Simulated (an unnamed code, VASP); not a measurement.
## Two plane-wave programs on PbO

```xyz
4
Lattice="3.9804 0.0000 0.0000 0.0000 3.9804 0.0000 0.0000 0.0000 5.0009" Properties=species:S:1:pos:R:3 pbc="T T T"
Pb    0.0000    1.9902    1.1834
Pb    1.9902    0.0000    3.8175
O     0.0000    0.0000    0.0000
O     1.9902    1.9902    0.0000
```

Alike in both runs: task single point; functional HSE06; k mesh 4 × 4 × 4; no spin polarisation.

|  | VASP | unnamed code |
| --- | --- | --- |
| version | VASP 6.6.1 | unnamed code |
| potentials or method | VASP PAW PBE potentials, release 64 (Pb_d, O) | plane waves, PAW |
| plane-wave cutoff (eV) | 520 | 420 |
| occupations | gaussian, width 0.01 eV | fixed |
| valence electrons in the cell | 40 | 40 |

```csv
,VASP,unnamed code,unnamed code less VASP
gap on the k mesh at the Fermi level (eV),1.89,1.89,-0.008
pressure (GPa),0.7,0.6,-0.10
"traceless stress, the component that is largest in VASP (GPa)",0.15,0.17,+0.025
rms of the force components (eV/Å),0.083,0.109,+0.0260
```

Atom by atom the forces differ by 0.026 eV/Å (rms over components). The unnamed code's warnings: stress exchange threshold loose, stress scf threshold loose.

Neither program's run includes spin-orbit coupling.

Cost of the runs:

|  | VASP | unnamed code |
| --- | --- | --- |
| wall time | not given | 39 s |
| run on | 4 cores (one MPI rank each) | 4 threads |
| processor | Intel Xeon Platinum 8259CL (Skylake/Cascade Lake) | Arm Neoverse V1 |
| launch command | `mpirun -np 4 vasp_std > vasp.out` | `dft run input.yaml --threads 4 --pin off --max-ram 7372MiB --backend cpu --events-out ev --progress --plain --runs-dir out` |

Each run was timed once on a shared host, so it is rough. A run may also have computed things that aren't shown. The unnamed code was a development build. These times show the scale of the cost.
